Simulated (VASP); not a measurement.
Input of a VASP 6.6.1 run:

The input INCAR:

```
PREC     = Accurate       # precision mode
ENCUT    = 400            # plane-wave cutoff, eV
EDIFF    = 1E-6           # SCF threshold, eV
ISMEAR   = 0              # smearing method
SIGMA    = 0.1            # smearing width, eV
LREAL    = False          # projectors in reciprocal space
LASPH    = True           # aspherical terms in the spheres
NELM     = 120            # most SCF steps
ALGO     = Normal         # electronic algorithm
ISIF     = 2              # what is computed and relaxed
LWAVE    = False          # write WAVECAR
LCHARG   = True           # write CHGCAR
GGA      = PE             # functional
LELF     = True           # ELF
LVHAR    = True         
NBANDS   = 10             # bands
GGA_COMPAT= False
```

File KPOINTS:

```
regular mesh
0
Gamma
  4 4 4
```

The input POSCAR:

```
K
1.0
    0.0000000000      6.2938040000      6.2938040000
    6.2938040000      0.0000000000      6.2938040000
    6.2938040000      6.2938040000      0.0000000000
K
1
Direct
    0.5000000000      0.5000000000      0.5000000000
```

Potentials or basis: VASP PAW PBE potentials, release 64 (K_sv).

Launch:

```sh
$ cat potpaw_PBE.64/K_sv/POTCAR > POTCAR
$ mpirun -np 1 vasp_std > vasp.out
```

Q: Predict the band gap on the k mesh.

A: Zero (an odd number of electrons rules out a gap without spin polarisation).

Q: Predict the pressure.

A: -0.1 GPa.

The PBE single point behind this needed 23 s (wall time) on one MPI rank of Intel Xeon Platinum 8559C (Emerald Rapids). The host was shared with other jobs, which can slow a run.
